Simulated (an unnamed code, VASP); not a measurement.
## CuO in VASP and in the unnamed code

```
CELL_PARAMETERS angstrom
2.01717 -2.18189 0.00000
2.01717 2.18189 0.00000
0.00000 0.00000 5.22378
ATOMIC_POSITIONS crystal
Cu 0.50000 0.00000 0.00000
Cu 0.00000 0.50000 0.50000
O 0.50000 0.50000 0.25000
O 0.50000 0.50000 0.75000
```

Alike in both runs: task single point; functional r2SCAN; k mesh 9 × 9 × 5; occupations fermi-dirac, width 0.05 eV; no spin polarisation.

```csv
,VASP,unnamed code
version,VASP 6.6.1,unnamed code
potentials or method,"VASP PAW PBE potentials, release 64 (Cu, O)",unnamed-code PAW
plane-wave cutoff (eV),520,500
valence electrons in the cell,34,50
```

|  | VASP | unnamed code | unnamed code less VASP |
| --- | --- | --- | --- |
| gap on the k mesh at the Fermi level (eV) | none | none | - |
| pressure (GPa) | -9.4 | -10.3 | -0.85 |
| traceless stress, the component that is largest in VASP (GPa) | -1.85 | -2.08 | -0.227 |

VASP's potentials were made for PBE, not for r2SCAN. A gap of «none» marks a metal or a gap that the smearing closes. VASP's potentials hold 34 valence electrons a cell and the unnamed code's 50, so a difference there can come from the potentials and not from the codes.

Run times:

|  | VASP | unnamed code |
| --- | --- | --- |
| wall time | not given | 9.2 s |
| run on | 1 core | 2 threads |
| processor | Intel Xeon 6975P-C (Granite Rapids) | Arm Neoverse V2 |
| launch command | `mpirun -np 1 vasp_std > vasp.out` | `dft run input.yaml --threads 2 --pin off --max-ram 5632MiB --backend cpu --events-out ev --progress --plain --runs-dir out` |

Each time is that of a single run on a host shared with other jobs, which can slow it. A time includes anything else that the run computed. The unnamed code was a development build. These times show the scale of the cost.
